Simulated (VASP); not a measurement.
# Gd (P6_3/mmc) in VASP: notebook

Runs on Gd. Level: PBE. Tasks: single point.

Program: VASP 6.6.1. These are calculated values, not measurements. Logs are shortened: lines on timing, memory, paths and dates and some standing lists are left out, and cuts for length are marked.

### 1 The cell of the first run

Symmetry: P6_3/mmc, No. 194, hexagonal system. The conventional cell has a = 3.636 Å, b = 3.636 Å, c = 5.783 Å, α = 90.00°, β = 90.00°, γ = 120.00°. Within 4.7 Å of Gd (site symmetry -6m2) lie 12 Gd at 3.57 to 3.64 Å.

### 2 Single point, PBE, collinear spin, ferromagnetic start

File INCAR:

```
ALGO     = Normal         # electronic algorithm
EDIFF    = 1E-6           # SCF threshold, eV
ENCUT    = 600            # plane-wave cutoff, eV
GGA      = PE             # functional
GGA_COMPAT= False        
ISIF     = 2              # what is computed and relaxed
ISMEAR   = 0              # smearing method
ISPIN    = 2              # spin polarisation
LASPH    = True           # aspherical terms in the spheres
LCHARG   = False          # write CHGCAR
LMAXMIX  = 6              # l up to which the mixer works
LORBIT   = 11             # projections on sites
LREAL    = False          # projectors in reciprocal space
LWAVE    = False          # write WAVECAR
MAGMOM   = 8.13 8.13      # initial moments
NBANDS   = 29             # bands
NELM     = 200            # most SCF steps
PREC     = Accurate       # precision mode
SIGMA    = 0.1            # smearing width, eV
```

File KPOINTS:

```
k-points
0
Gamma
  6 6 4
```

File POSCAR:

```
Gd
1.0
    3.6360000000      0.0000000000      0.0000000000
   -1.8180000000      3.1488683680      0.0000000000
    0.0000000000      0.0000000000      5.7826000000
Gd
2
Direct
    0.3333333330      0.6666666670      0.2500000000
    0.6666666670      0.3333333330      0.7500000000
```

Potentials or basis: VASP PAW PBE potentials, release 64 (Gd).

Run with:

```sh
> cat potpaw_PBE.64/Gd/POTCAR > POTCAR
> mpirun -np 1 vasp_std > vasp.out
```

OUTCAR:

```text
EDIFF = 1E-6
   ENCUT = 600
   GGA = PE
   ISIF = 2
   ISMEAR = 0
   ISPIN = 2
   LASPH = True
   LORBIT = 11
   LREAL = False
   NELM = 200
   PREC = Accurate

 ion  position               nearest neighbor table
   1  0.333  0.667  0.250-
   2  0.667  0.333  0.750-

  LATTYP: Found a hexagonal cell.
 ALAT       =     3.6360000000
 C/A-ratio  =     1.5903740374

  Lattice vectors:

 A1 = (   3.6360000000,   0.0000000000,   0.0000000000)
 A2 = (  -1.8180000000,   3.1488683680,   0.0000000000)
 A3 = (   0.0000000000,   0.0000000000,   5.7826000000)

Analysis of symmetry for initial positions (statically):
=====================================================================
 Subroutine PRICEL returns:
 Original cell was already a primitive cell.

 Routine SETGRP: Setting up the symmetry group for a
 hexagonal supercell.

 Subroutine GETGRP returns: Found 24 space group operations
 (whereof 12 operations were pure point group operations)
 out of a pool of 24 trial point group operations.

The static configuration has the point symmetry D_3d.
 The point group associated with its full space group is D_6h.

Analysis of symmetry for dynamics (positions and initial velocities):
=====================================================================
 Subroutine PRICEL returns:
 Original cell was already a primitive cell.

 Routine SETGRP: Setting up the symmetry group for a
 hexagonal supercell.

 Subroutine GETGRP returns: Found 24 space group operations
 (whereof 12 operations were pure point group operations)
 out of a pool of 24 trial point group operations.

The dynamic configuration has the point symmetry D_3d.
 The point group associated with its full space group is D_6h.

Analysis of structural, dynamic, and magnetic symmetry:
=====================================================================
 Subroutine PRICEL returns:
 Original cell was already a primitive cell.

 Routine SETGRP: Setting up the symmetry group for a
 hexagonal supercell.

 Subroutine GETGRP returns: Found 24 space group operations
 (whereof 12 operations were pure point group operations)
 out of a pool of 24 trial point group operations.

The overall configuration has the point symmetry D_3d.
 The point group associated with its full space group is D_6h.

[... 111 lines left out ...]
   IALGO  =     38    algorithm
   IMIX   =      4    mixing-type and parameters
     AMIX     =   0.40;   BMIX     =  1.00
     AMIX_MAG =   1.60;   BMIX_MAG =  1.00
  volume/ion in A,a.u.               =      33.10       223.39
  Fermi-wavevector in a.u.,A,eV,Ry     =   1.336211  2.525073 24.292668  1.785461
  Thomas-Fermi vector in A             =   2.464856
   LORBIT       =     11    0 simple, 1 ext, 2 COOP (PROOUT), +10 PAW based schemes
   GGA     = PE    functional components
   LHFCALC =     F    Hartree Fock is set to
   AEXX    =    0.0000 exact exchange contribution
   IVDW    =     0    specifies the selected vdW correction
   LEPSILON=     F    determine dielectric tensor
   LRPA    =     F    only Hartree local field effects (RPA)
 spin polarized calculation
 Gauss-broadening in eV      SIGMA  =   0.10
  energy-cutoff  :      600.00
  volume of cell :       66.21
 maximum number of plane-waves:      2244
 NGX is ok and might be reduce to    30

 number of electron      35.9999994 magnetization      15.4080493

 Free energy of the ion-electron system (eV)
  ---------------------------------------------------
  ext. energy  EPLUGINS =         0.00000000
  ---------------------------------------------------
  free energy    TOTEN  =       -23.42348851 eV

  energy without entropy =      -23.40713103  energy(sigma->0) =      -23.41530977

 E-fermi :   2.9526     XC(G=0):  -9.9663

 val. band max:        2.9325900028   @ k =   0.3333  -0.0000   0.2500
 cond. band min:       2.9598193026   @ k =   0.3333   0.3333   0.2500
 fundamental gap:      0.0272292998
 Fermi energy:         2.9526214318

 spin component 1

 k-point     1 :       0.0000    0.0000    0.0000
  band No.  band energies     occupation
      1     -42.3609      1.00000
      2     -42.2918      1.00000
      3     -20.1028      1.00000
      4     -19.4912      1.00000
      5     -19.4912      1.00000
      6     -19.3850      1.00000
[... 661 lines left out ...]
     28       3.0682      0.05104
     29       5.4156      0.00000
 Fermi energy:         2.9526214318

 spin component 2

 k-point     1 :       0.0000    0.0000    0.0000
  band No.  band energies     occupation
      1     -39.1039      1.00000
      2     -39.0173      1.00000
      3     -17.8461      1.00000
      4     -17.0945      1.00000
      5     -17.0945      1.00000
      6     -16.9697      1.00000
[... 661 lines left out ...]
     28       4.6364      0.00000
     29       6.5717      0.00000

------------------------ aborting loop because EDIFF is reached ----------------------------------------

  FORCE on cell =-STRESS in cart. coord.  units (eV):
  Direction    XX          YY          ZZ          XY          YZ          ZX
  --------------------------------------------------------------------------------------
  -------------------------------------------------------------------------------------
  Total        0.1453094      0.1453094      0.2792278      0.0000000      0.0000000     -0.0000000
  in kB        3.5164364      3.5164364      6.7572150      0.0000000      0.0000000     -0.0000000
  external PRESSURE =       4.5966959 kB  Pullay stress =       0.0000000 kB

 VOLUME and BASIS-vectors are now :
 -----------------------------------------------------------------------------
  energy-cutoff  :      600.00
  volume of cell :       66.21
      direct lattice vectors                 reciprocal lattice vectors
     3.636000000  0.000000000  0.000000000     0.275027503  0.158787203  0.000000000
    -1.818000000  3.148868368  0.000000000     0.000000000  0.317574406  0.000000000
     0.000000000  0.000000000  5.782600000     0.000000000  0.000000000  0.172932591

 POSITION                                       TOTAL-FORCE (eV/Angst)
 -----------------------------------------------------------------------------------
     -0.00000      2.09925      1.44565        -0.000000     -0.000000      0.000000
      1.81800      1.04962      4.33695         0.000000      0.000000      0.000000
 -----------------------------------------------------------------------------------
    total drift:                               -0.000001      0.000001     -0.000000

  FREE ENERGIE OF THE ION-ELECTRON SYSTEM (eV)
  ---------------------------------------------------
  free  energy   TOTEN  =       -23.4234885095 eV

  energy  without entropy=      -23.4071310278  energy(sigma->0) =      -23.41530977

 total charge

# of ion       s       p       d       f       tot
--------------------------------------------------
    1        2.073   5.567   0.576   6.976  15.192
    2        2.073   5.567   0.576   6.976  15.192
--------------------------------------------------
tot          4.147  11.133   1.153  13.952  30.385

 magnetization (x)

# of ion       s       p       d       f       tot
--------------------------------------------------
    1        0.004  -0.050   0.236   6.828   7.019
    2        0.004  -0.050   0.236   6.828   7.019
--------------------------------------------------
tot          0.009  -0.100   0.473  13.656  14.038
```

OSZICAR:

```text
N       E                     dE             d eps       ncg     rms          rms(c)
DAV:   1     0.272110202304E+03    0.27211E+03   -0.13562E+04  3364   0.697E+03
DAV:   2     0.482146696828E+02   -0.22390E+03   -0.19581E+03  3553   0.446E+02
[... 23 lines left out ...]
DAV:  26    -0.234235111336E+02   -0.26192E-05   -0.14990E-05  4448   0.266E-02    0.667E-01
DAV:  27    -0.234235018265E+02    0.93072E-05   -0.26259E-06  2352   0.484E-02    0.707E-01
DAV:  28    -0.234234933052E+02    0.85213E-05   -0.48955E-06  2581   0.489E-02    0.637E-01
DAV:  29    -0.234234928818E+02    0.42341E-06   -0.12402E-05  3566   0.950E-02    0.218E-01
DAV:  30    -0.234234884222E+02    0.44596E-05   -0.10472E-05  3157   0.689E-02    0.178E-01
DAV:  31    -0.234234885095E+02   -0.87286E-07   -0.27035E-06  2268   0.260E-02
   1 F= -.23423489E+02 E0= -.23415310E+02  d E =-.163575E-01  mag=    15.4079
```

stdout:

```text
POSCAR found type information on POSCAR Gd
 POSCAR found :  1 types and       2 ions
 scaLAPACK will be used
 LDA part: xc-table for (Slater+PW92), standard interpolation
 POSCAR, INCAR and KPOINTS ok, starting setup
 FFT: planning ... GRIDC
 FFT: planning ... GRID_SOFT
 FFT: planning ... GRID
 WAVECAR not read
 entering main loop
```

Run time: 8.7 min. Hardware: 1 thread of Intel Xeon 8259CL, shared host; peak memory 0.28 GiB.

What came out:

- Free energy: -23.4235 eV
- Pressure: 0.5 GPa
- Net moment: 15.41 μB per cell
- Site moments: Gd +7.02 μB
- Valence electrons inside the program's atomic spheres: Gd 15.19

Stress tensor (GPa, compression positive):
```
0.35 0.00 0.00
0.00 0.35 0.00
0.00 0.00 0.68
```

Caveat: spin-orbit coupling is left out, which moves the levels of the heavy elements; semilocal functionals describe open f shells poorly, which spoils levels, moments and volumes. The state reached can hang on the start; a lower one may exist.

### 3 Single point, PBE, collinear spin, ferromagnetic start

File INCAR:

```
PREC = Accurate ; ENCUT = 600
EDIFF = 1E-6 ; ISMEAR = 0
SIGMA = 0.1 ; LREAL = False
LASPH = True ; NELM = 200
ALGO = Normal ; ISIF = 2
LWAVE = False ; LCHARG = True
ISPIN = 2 ; MAGMOM = 8.13 8.13
LORBIT = 11 ; LMAXMIX = 6
GGA = PE ; LELF = True
LVHAR = True ; NBANDS = 29
GGA_COMPAT = False
```

File KPOINTS:

```
Automatic mesh
0
Gamma
  9 9 6
```

POSCAR is that of step 2.

Potentials or basis: VASP PAW PBE potentials, release 64 (Gd).

Run with:

```sh
> cat potpaw_PBE.64/Gd/POTCAR > POTCAR
> mpirun -np 1 vasp_std > vasp.out
```

Wall time 15 min (1 thread of Intel Xeon 8259CL, shared host); peak memory 0.36 GiB.

Results (log left out):

```
Free energy                                           : -23.4256 eV
Pressure                                              : 0.6 GPa
Net moment                                            : 15.35 μB per cell
Site moments                                          : Gd +7.01 μB
Valence electrons inside the program's atomic spheres : Gd 15.19
```

Stress tensor (GPa, compression positive):
```
0.45 0.00 0.00
0.00 0.45 0.00
0.00 0.00 0.82
```

Levels at points of the mesh, in eV from the Fermi level:
Spin up:
| k point | band 23 | band 24 | band 25 | band 26 | band 27 | band 28 | band 29 |
| --- | --- | --- | --- | --- | --- | --- | --- |
| (0.00, 0.00, 0.00) | -4.81 | -2.50 | 1.04 | 1.33 | 1.33 | 1.50 | 1.95 |
| (0.00, 0.00, 0.50) | -3.59 | -3.59 | 0.48 | 0.48 | 1.24 | 1.24 | 1.24 |
Spin down:
| k point | band 6 | band 7 | band 8 | band 9 | band 10 | band 11 | band 12 | band 13 | band 14 | band 15 |
| --- | --- | --- | --- | --- | --- | --- | --- | --- | --- | --- |
| (0.00, 0.00, 0.00) | -19.93 | -19.93 | -19.92 | -4.14 | -1.39 | 0.33 | 0.37 | 0.42 | 0.47 | 0.47 |
| (0.00, 0.00, 0.50) | -20.00 | -20.00 | -20.00 | -2.59 | -2.59 | 0.25 | 0.25 | 0.45 | 0.45 | 0.45 |

Caveat: spin-orbit coupling is left out, which moves the levels of the heavy elements; semilocal functionals describe open f shells poorly, which spoils levels, moments and volumes.
